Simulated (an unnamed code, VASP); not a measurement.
# Two plane-wave programs on Si2W

```
CELL_PARAMETERS angstrom
-1.57827 1.61767 3.94000
1.61767 -1.57827 3.94000
1.59433 1.59433 -3.92394
ATOMIC_POSITIONS crystal
Si 0.33300 0.33300 0.00000
Si 0.66700 0.66700 0.00000
W 0.00000 0.00000 0.00000
```

Change from the starting cell: equal xy, yz and zx shear strains of +1 %, PAW files.

Alike in both runs: task electric field gradients; functional PBEsol; k mesh 18 × 18 × 18; occupations fermi-dirac, width 0.03 eV; no spin polarisation.

|  | VASP | unnamed code |
| --- | --- | --- |
| version | VASP 6.6.1 | unnamed code |
| potentials or method | VASP PAW PBE potentials, release 64 (Si, W_sv) | PAW with the unnamed code's default frozen-core files, scalar-relativistic |
| plane-wave cutoff (eV) | 520 | 420 |
| valence electrons in the cell | 22 | 22 |

VASP gave:

| Item | Value |
| --- | --- |
| pressure (GPa) | -3.1 |
| traceless stress, the component that is largest in VASP (GPa) | -2.00 |
| rms of the force components (eV/Å) | 0.128 |
| size of Vzz on the site where it differs most (V/Å²) | 128.0 |

Task: What did the unnamed code give for the same quantities?

Result: Pressure (GPa): -3.5; traceless stress, the component that is largest in VASP (GPa): -2.00; rms of the force components (eV/Å): 0.130; size of Vzz on the site where it differs most (V/Å²): 149.9.

VASP's potentials were made for PBE, not for PBEsol. Atom by atom the forces differ by 0.002 eV/Å (rms over components).

Spin-orbit coupling is off throughout.

Time and hardware:

|  | VASP | unnamed code |
| --- | --- | --- |
| wall time | not given | 55 s |
| run on | 4 cores (one MPI rank each) | 1 thread |
| processor | AMD EPYC 7R13 (Zen 3) | Intel Xeon Platinum 8488C (Sapphire Rapids) |
| launch command | `mpirun -np 4 vasp_std > vasp.out` | `dft run input.yaml --threads 1 --pin off --max-ram 4096MiB --backend cpu --events-out ev --progress --plain --runs-dir out` |

Each time is that of a single run on a host shared with other jobs, which can slow it. A time includes anything else that the run computed. The unnamed code was a development build. These times show the scale of the cost.
